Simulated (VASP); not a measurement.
Wanted: the native input for a VASP 6.6.1 run.

```
Task                   : relaxation of shape and atoms at fixed volume
Functional             : PBEsol
Potentials or basis    : VASP PAW PBE potentials, release 64 (Ra_sv, Br)
Cutoff                 : 500 eV
k mesh                 : 6 × 6 × 6
Occupations            : gaussian, width 0.05 eV
Spin                   : no spin polarisation
Dipole correction      : no
Further INCAR settings : ALGO = Normal; EDIFF = 1e-07; IBRION = 2; EDIFFG = -0.01; NSW = 60; ISIF = 4
```

The structure of RaBr2 lies in POSCAR:

```
RaBr2
1.0
    2.5440905304      1.4688313525      8.1847046270
   -2.5440905304      1.4688313525      8.1847046270
    0.0000000000     -2.9376627051      8.1847046270
Ra Br
1 2
Direct
    0.0000000000      0.0000000000      0.0000000000
    0.2719132983      0.2719132983      0.2719132983
    0.7280867017      0.7280867017      0.7280867017
```

The input as run:

INCAR

```
PREC     = Accurate       # precision mode
ENCUT    = 500            # plane-wave cutoff, eV
EDIFF    = 1E-7           # SCF threshold, eV
ISMEAR   = 0              # smearing method
SIGMA    = 0.05           # smearing width, eV
LREAL    = F              # projectors in reciprocal space
LASPH    = T              # aspherical terms in the spheres
NELM     = 120            # most SCF steps
ALGO     = Normal         # electronic algorithm
ISIF     = 4              # what is computed and relaxed
LWAVE    = F              # write WAVECAR
LCHARG   = F              # write CHGCAR
GGA      = PS             # functional
IBRION   = 2              # ionic algorithm
NSW      = 60             # ionic steps
EDIFFG   = -0.01          # ionic threshold
GGA_COMPAT= F            
NELMIN   = 4
```

KPOINTS

```
regular mesh
0
Gamma
  6 6 6
```

Potentials or basis: VASP PAW PBE potentials, release 64 (Ra_sv, Br).

Launch:

```console
$ cat potpaw_PBE.64/Ra_sv/POTCAR potpaw_PBE.64/Br/POTCAR > POTCAR
$ mpirun -np 1 vasp_std > vasp.out
```

Results of the run:

| Quantity | Value |
| --- | --- |
| Energy gained by relaxing | 0.8 meV/atom |
| Ionic steps | 5 |
| Pressure after relaxing | -0.1 GPa |
| Largest force after relaxing | 0.007 eV/Å |
| Band gap on the k mesh | 4.54 eV (least direct gap 4.61 eV) |

Caveat: the PAW data sets were made with another functional, which shifts forces and pressure a little; spin-orbit coupling is left out, which moves the levels of the heavy elements.

Run time: 27 min on 1 thread of Intel Xeon 8259CL, on a shared host, peak memory 0.7 GiB.
